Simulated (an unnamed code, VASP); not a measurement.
Two plane-wave programs on InP

File POSCAR:

```
InP
1.0
    0.1269803476      2.9626164771      2.9626164771
    2.9626164771      0.1269803476      2.9626164771
    2.9626164771      2.9626164771      0.1269803476
In P
1 1
Direct
    0.0038013597      0.0038013597      0.0038013597
    0.2461986403      0.2461986403      0.2461986403
```

Contents of INCAR.step1:

```
SYSTEM = InP
ALGO = Normal ; EDIFF = 1E-4
ENCUT = 520 ; GGA = PE
GGA_COMPAT = .False. ; ISMEAR = -1
LASPH = .True. ; LCHARG = .False.
LREAL = .False. ; LSORBIT = .True.
LWAVE = .True. ; MAGMOM = 0 0 0 0 0 0
NBANDS = 30 ; NELM = 150
PREC = Accurate ; SIGMA = 0.02
```

INCAR.step2

```
SYSTEM = InP
ALGO = Normal ; EDIFF = 1E-6
ENCUT = 520 ; GGA_COMPAT = .False.
ISIF = 2 ; ISMEAR = -1
ISTART = 1 ; LASPH = .True.
LCHARG = .False. ; LMIXTAU = .True.
LORBIT = 11 ; LORBMOM = .True.
LREAL = .False. ; LSORBIT = .True.
LWAVE = .False. ; MAGMOM = 0 0 0 0 0 0
METAGGA = R2SCAN ; NBANDS = 30
NELM = 150 ; PREC = Accurate
SIGMA = 0.02
```

KPOINTS

```
k-points
0
Gamma
  8 8 8
  0 0 0
```

Input for the unnamed code:

```yaml
crystal:
  lattice:
    - [0.1269803476, 2.9626164771, 2.9626164771]
    - [2.9626164771, 0.1269803476, 2.9626164771]
    - [2.9626164771, 2.9626164771, 0.1269803476]
  atoms:
    - { symbol: In, position: [0.0038013597, 0.0038013597, 0.0038013597] }
    - { symbol: P, position: [0.2461986403, 0.2461986403, 0.2461986403] }
kpoints:
  mp_grid: { grid: [8, 8, 8] }
  band_path:
    path:
      - [0.0, 0.0, 0.0]
      - [-0.5, -0.5, 0.0]
      - [-0.375, -0.375, 0.25]
      - [-0.375, 0.0, 0.375]
      - [0.0, 0.0, 0.5]
      - [-0.5, -0.25, 0.25]
    npoints: 1
hamiltonian:
  xc: r2scan
scf:
  occupations: { method: fermi_dirac, width: 0.02 }
  n_extra_bands: 8
magnetization:
  noncollinear: true
  spin_orbit: true
output:
  forces: true
  stress: true
  eigenvalues: true
```

Change from the starting cell: epitaxial_111 strain -4.0%.

Alike in both runs: task single point; functional r2SCAN; k mesh 8 × 8 × 8; occupations fermi-dirac, width 0.02 eV; non-collinear spin, spin-orbit coupling.

|  | VASP | unnamed code |
| --- | --- | --- |
| version | VASP 6.6.1 | unnamed code |
| potentials or method | VASP PAW PBE potentials, release 64 (In_d, P) | plane waves, PAW |
| plane-wave cutoff (eV) | 520 | 500 |
| valence electrons in the cell | 18 | 18 |

VASP gave:

```
pressure (GPa)                                                : 4.1
traceless stress, the component that is largest in VASP (GPa) : -2.18
rms of the force components (eV/Å)                            : 0.004
net moment per atom (μB)                                      : 0.00
```

Q: Estimate the unnamed code's values.

A: Pressure (GPa): 4.2; traceless stress, the component that is largest in VASP (GPa): -2.16; rms of the force components (eV/Å): 0.000; net moment per atom (μB): 0.00.

VASP's potentials were made for PBE, not for r2SCAN. Atom by atom the forces differ by 0.003 eV/Å (rms over components).

Run times:

|  | unnamed code | VASP |
| --- | --- | --- |
| wall time | 9.9 s | not given |
| run on | 2 threads | 1 core |
| processor | AMD EPYC 7R13 (Zen 3) | Intel Xeon Platinum 8259CL (Skylake/Cascade Lake) |
| GPUs | 1 NVIDIA H100 GPU | none |
| launch command | not recorded | `mpirun -np 1 vasp_ncl > vasp.out` |

Each run was timed once on a shared host, so it is rough. A time includes anything else that the run computed. The unnamed code was a development build.
